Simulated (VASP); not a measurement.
Set up this calculation in VASP 6.6.1, as the native input.

```yaml
Task: single point
Functional: LDA
Potentials_or_basis: VASP PAW LDA potentials, release 64 (Al, O)
Cutoff: 600 eV
k_mesh: 9 × 9 × 9
Occupations: gaussian, width 0.05 eV
Spin: no spin polarisation
Dipole_correction: no
Further_INCAR_settings: ALGO = Normal; EDIFF = 1e-06; NBANDS = 20
```

The structure of Al2O3 lies in POSCAR:

```
Al2O3
1.0
    1.4941747454      0.8626621915      5.7167945510
   -1.4941747454      0.8626621915      5.7167945510
    0.0000000000     -1.7253243830      5.7167945510
Al O
2 3
Direct
    0.8070154958      0.7782370680      0.8357939236
    0.3066487047      0.3326436456      0.2806537638
    0.9718583437      0.9962590476      0.9474576398
    0.4179022299      0.4097168316      0.4260876282
    0.1935742059      0.1820531161      0.2050952957
```

This cell differs from its parent crystal: atoms displaced along a vibrational mode.

The input as run:

INCAR

```
ALGO = Normal
EDIFF = 1E-6
ENCUT = 600
GGA = CA
GGA_COMPAT = F
ISIF = 2
ISMEAR = 0
LASPH = T
LCHARG = F
LREAL = F
LWAVE = F
NBANDS = 20
NELM = 120
PREC = Accurate
SIGMA = 0.05
```

KPOINTS

```
k-points
0
Gamma
  9 9 9
```

Potentials or basis: VASP PAW LDA potentials, release 64 (Al, O).

Launch:

```console
$ cat potpaw_LDA.64/Al/POTCAR potpaw_LDA.64/O/POTCAR > POTCAR
$ mpirun -np 1 vasp_std > vasp.out
```

Results of the run:

| Quantity | Value |
| --- | --- |
| Pressure | 0.9 GPa |
| Largest force | 0.478 eV/Å |
| Band gap on the k mesh | 4.33 eV |

Caveat: the cell differs from its parent crystal (atoms displaced along a vibrational mode); an odd mesh through Γ misses points on the zone boundary, where band edges can lie.

It took 25 min on 1 thread of Intel Xeon 8259CL, with other jobs on the host, peak memory 0.47 GiB.
